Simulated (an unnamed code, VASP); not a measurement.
# One calculation of Al, two programs

Contents of INCAR:

```
SYSTEM = Al
  PREC = Accurate
  ENCUT = 500
  EDIFF = 1E-7
  ISMEAR = 0
  SIGMA = 0.1
  LREAL = .FALSE.
  LASPH = .TRUE.
  NELM = 120
  ALGO = Normal
  ISIF = 3
  LWAVE = .FALSE.
  LCHARG = .FALSE.
  GGA = PE
  IBRION = 2
  NSW = 90
  EDIFFG = -0.0325
  GGA_COMPAT = .FALSE.
  NELMIN = 4
```

KPOINTS

```
regular mesh
0
G
  6 6 6
  0 0 0
```

The input POSCAR:

```
Al
1.0
    4.0259980905      0.0000000000      0.0000000000
    0.0000000000      4.0259980905      0.0000000000
    0.0000000000      0.0000000000      4.0259980905
Al
3
Direct
    0.5000000000      0.5000000000      0.0000000000
    0.5000000000      0.0000000000      0.5000000000
    0.0000000000      0.5000000000      0.5000000000
```

Input for the unnamed code:

```yaml
crystal:
  lattice:
    - [4.0259980905, 0.0, 0.0]
    - [0.0, 4.0259980905, 0.0]
    - [0.0, 0.0, 4.0259980905]
  atoms:
    - { symbol: Al, position: [0.5, 0.5, 0.0] }
    - { symbol: Al, position: [0.5, 0.0, 0.5] }
    - { symbol: Al, position: [0.0, 0.5, 0.5] }
basis:
  ecutwfc: 420
kpoints:
  mp_grid: { grid: [6, 6, 6] }
hamiltonian:
  xc: pbe
scf:
  occupations: { method: gaussian, width: 0.1 }
output:
  forces: true
  stress: true
  eigenvalues: true
relax:
  adjacent_minimum: "off"
  f_tol: 0.0325
  max_steps: 70
  cell: { stress_tol: 0.24 }
```

Alike in both runs: task relaxation of cell and atoms; functional PBE; k mesh 6 × 6 × 6; occupations gaussian, width 0.1 eV; no spin polarisation.

|  | VASP | unnamed code |
| --- | --- | --- |
| version | VASP 6.6.1 | unnamed code |
| potentials or method | VASP PAW PBE potentials, release 64 (Al), cutoff 500 eV | scalar-relativistic, plane waves, PAW |
| valence electrons in the cell | 9 | 9 |

```csv
,VASP,unnamed code,unnamed code less VASP
"gap on the k mesh at the Fermi level, each at its own relaxed structure (eV)",none,none,-
relaxed volume (Å³/atom),19.93,19.95,+0.023
relaxed cell length with the largest relative difference (Å),3.910,3.912,+0.0015
```

A gap of «none» marks a metal or a gap that the smearing closes.

Time and hardware:

|  | unnamed code | VASP |
| --- | --- | --- |
| wall time | 2 s | not given |
| run on | 2 threads | 1 core |
| processor | Intel Xeon Platinum 8488C (Sapphire Rapids) | Intel Xeon Platinum 8488C (Sapphire Rapids) |
| launch command | `dft run input.yaml --threads 2 --pin off --max-ram 5120MiB --backend cpu --events-out ev --progress --plain --runs-dir out` | `mpirun -np 1 vasp_std > vasp.out` |

Each time is that of a single run on a host shared with other jobs, which can slow it. The unnamed code's time covers its whole relaxation, of 5 steps. The unnamed code was a development build. These times show the scale of the cost.
